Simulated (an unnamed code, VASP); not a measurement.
# Two plane-wave programs on SnO2

INCAR

```
SYSTEM = SnO2
ALGO = Normal ; EDIFF = 1E-6
ENCUT = 520 ; GGA = PE
ISIF = 2 ; ISMEAR = 0
LASPH = .TRUE. ; LCHARG = .TRUE.
LELF = .TRUE. ; LREAL = .FALSE.
LVHAR = .TRUE. ; LWAVE = .FALSE.
NBANDS = 35 ; NELM = 100
PREC = Accurate ; SIGMA = 0.05
```

KPOINTS

```
k-points
0
G
  6 6 8
  0 0 0
```

The input POSCAR:

```
SnO2
1.0
    4.7774634334      0.0000000000      0.0000000000
    0.0000000000      4.7774769549      0.0000000000
    0.0000000000      0.0000000000      3.3064824423
Sn O
2 4
Direct
    0.5000000000      0.5000000000      0.5000000000
    0.0000000000      0.0000000000      0.0000000000
    0.3431888489      0.3432467413      0.0000000000
    0.8431888489      0.1567532587      0.5000000000
    0.1568111511      0.8432467413      0.5000000000
    0.6568111511      0.6567532587      0.0000000000
```

Input for the unnamed code:

```yaml
crystal:
  lattice:
    - [4.7774634334, 0.0, 0.0]
    - [0.0, 4.7774769549, 0.0]
    - [0.0, 0.0, 3.3064824423]
  atoms:
    - { symbol: Sn, position: [0.5, 0.5, 0.5] }
    - { symbol: Sn, position: [0.0, 0.0, 0.0] }
    - { symbol: O, position: [0.3431888489, 0.3432467413, 0.0] }
    - { symbol: O, position: [0.8431888489, 0.1567532587, 0.5] }
    - { symbol: O, position: [0.1568111511, 0.8432467413, 0.5] }
    - { symbol: O, position: [0.6568111511, 0.6567532587, 0.0] }
basis:
  ecutwfc: 520.0
kpoints:
  mp_grid: { grid: [6, 6, 8] }
hamiltonian:
  xc: pbe
  pseudopotentials: { kind: paw, paw: { folder: soft_1 } }
scf:
  occupations: { method: gaussian, width: 0.05 }
output:
  forces: true
  stress: true
  eigenvalues: true
  write_density: true
  write_potential: true
  elf: true
  volumetric_format: npy
```

Alike in both runs: task single point; functional PBE; k mesh 6 × 6 × 8; occupations gaussian, width 0.05 eV; no spin polarisation.

|  | VASP | unnamed code |
| --- | --- | --- |
| version | VASP 6.6.1 | unnamed code |
| potentials or method | VASP PAW PBE potentials, release 64 (Sn_d, O) | scalar-relativistic, plane waves, PAW |
| plane-wave cutoff (eV) | 520 | 520 |
| valence electrons in the cell | 52 | 52 |

The unnamed code gave:

```
gap on the k mesh at the Fermi level (eV)                     : 0.71
least direct gap on the mesh (eV)                             : 0.88
pressure (GPa)                                                : 18.6
traceless stress, the component that is largest in VASP (GPa) : 3.44
rms of the force components (eV/Å)                            : 3.167
```

Which values does VASP return?

gap on the k mesh at the Fermi level (eV): 0.70; least direct gap on the mesh (eV): 0.87; pressure (GPa): 19.3; traceless stress, the component that is largest in VASP (GPa): 4.36; rms of the force components (eV/Å): 3.202.

Atom by atom the forces differ by 0.035 eV/Å (rms over components).

Run times:

|  | unnamed code | VASP |
| --- | --- | --- |
| wall time | 3.5 s | not given |
| run on | 2 threads | 1 core |
| processor | AMD EPYC 9R45 (Zen 5) | Intel Xeon 6975P-C (Granite Rapids) |
| launch command | `dft run input.yaml --threads 2 --pin off --max-ram 4096MiB --backend cpu --events-out ev --progress --plain --runs-dir out` | `mpirun -np 1 vasp_std > vasp.out` |

Each time is that of a single run on a host shared with other jobs, which can slow it. A run may also have computed things that aren't shown. The unnamed code was a development build.
